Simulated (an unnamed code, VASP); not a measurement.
One calculation of Te2Mo, two programs

The input POSCAR:

```
Te2Mo
1.0
    3.5632533183      0.0000000000      0.0000000000
   -1.7816266592      3.0858678938      0.0000000000
    0.0000000000      0.0000000000     14.7318860800
Te Mo
4 2
Direct
    0.3333333333      0.6666666667      0.6285175470
    0.6666666667      0.3333333333      0.1285175470
    0.6666666667      0.3333333333      0.3714824530
    0.3333333333      0.6666666667      0.8714824530
    0.3333333333      0.6666666667      0.2500000000
    0.6666666667      0.3333333333      0.7500000000
```

Contents of INCAR.step1:

```
  PREC = Accurate
  ENCUT = 520
  ISMEAR = 0
  SIGMA = 0.02
  LREAL = F
  LASPH = T
  NELM = 80
  NBANDS = 35
  GGA = PE
  ALGO = Normal
  EDIFF = 1E-4
  LWAVE = T
  LCHARG = F
```

INCAR.step2

```
  PREC = Accurate
  ENCUT = 520
  EDIFF = 1E-6
  ISMEAR = 0
  SIGMA = 0.02
  LREAL = F
  LASPH = T
  NELM = 80
  ALGO = Normal
  ISIF = 2
  LWAVE = F
  LCHARG = F
  METAGGA = R2SCAN
  LMIXTAU = T
  NBANDS = 35
  ISTART = 1
```

The input KPOINTS:

```
Automatic mesh
0
Gamma
  12 12 2
```

Input for the unnamed code:

```yaml
crystal:
  lattice:
    - [3.5632533183, 0.0, 0.0]
    - [-1.7816266592, 3.0858678938, 0.0]
    - [0.0, 0.0, 14.73188608]
  atoms:
    - { symbol: Te, position: [0.3333333333, 0.6666666667, 0.628517547] }
    - { symbol: Te, position: [0.6666666667, 0.3333333333, 0.128517547] }
    - { symbol: Te, position: [0.6666666667, 0.3333333333, 0.371482453] }
    - { symbol: Te, position: [0.3333333333, 0.6666666667, 0.871482453] }
    - { symbol: Mo, position: [0.3333333333, 0.6666666667, 0.25] }
    - { symbol: Mo, position: [0.6666666667, 0.3333333333, 0.75] }
basis:
  ecutwfc: 500
kpoints:
  mp_grid: { grid: [12, 12, 2] }
hamiltonian:
  xc: r2scan
scf:
  occupations: { method: gaussian, width: 0.02 }
output:
  forces: true
  stress: true
  eigenvalues: true
```

Alike in both runs: task single point; functional r2SCAN; k mesh 12 × 12 × 2; occupations gaussian, width 0.02 eV; no spin polarisation.

|  | VASP | unnamed code |
| --- | --- | --- |
| version | VASP 6.6.1 | unnamed code |
| potentials or method | VASP PAW PBE potentials, release 64 (Te, Mo_sv) | scalar-relativistic, plane waves, PAW |
| plane-wave cutoff (eV) | 520 | 500 |
| valence electrons in the cell | 52 | 92 |

```tsv
	VASP	unnamed code	unnamed code less VASP
gap on the k mesh at the Fermi level (eV)	1.05	1.06	+0.009
least direct gap on the mesh (eV)	1.06	1.06	-0.002
pressure (GPa)	0.1	0.0	-0.11
traceless stress, the component that is largest in VASP (GPa)	0.06	0.00	-0.058
rms of the force components (eV/Å)	0.012	0.000	-0.0122
```

VASP's potentials were made for PBE, not for r2SCAN. Atom by atom the forces differ by 0.012 eV/Å (rms over components). With one functional, cell and mesh, what is left measures potentials, basis and numerics. VASP's potentials hold 52 valence electrons a cell and the unnamed code's 92, so a difference there can come from the potentials and not from the codes.

Spin-orbit coupling is off throughout.

How long it took:

- unnamed code: 39 s of wall time on 1 thread of an Intel Xeon Platinum 8259CL (Skylake/Cascade Lake), started by `dft run input.yaml --threads 1 --pin off --max-ram 2560MiB --backend cpu --events-out ev --progress --plain --runs-dir out`.

Each run was timed once on a shared host, so it is rough. A run may also have computed things that aren't shown. The unnamed code was a development build. These times show the scale of the cost.
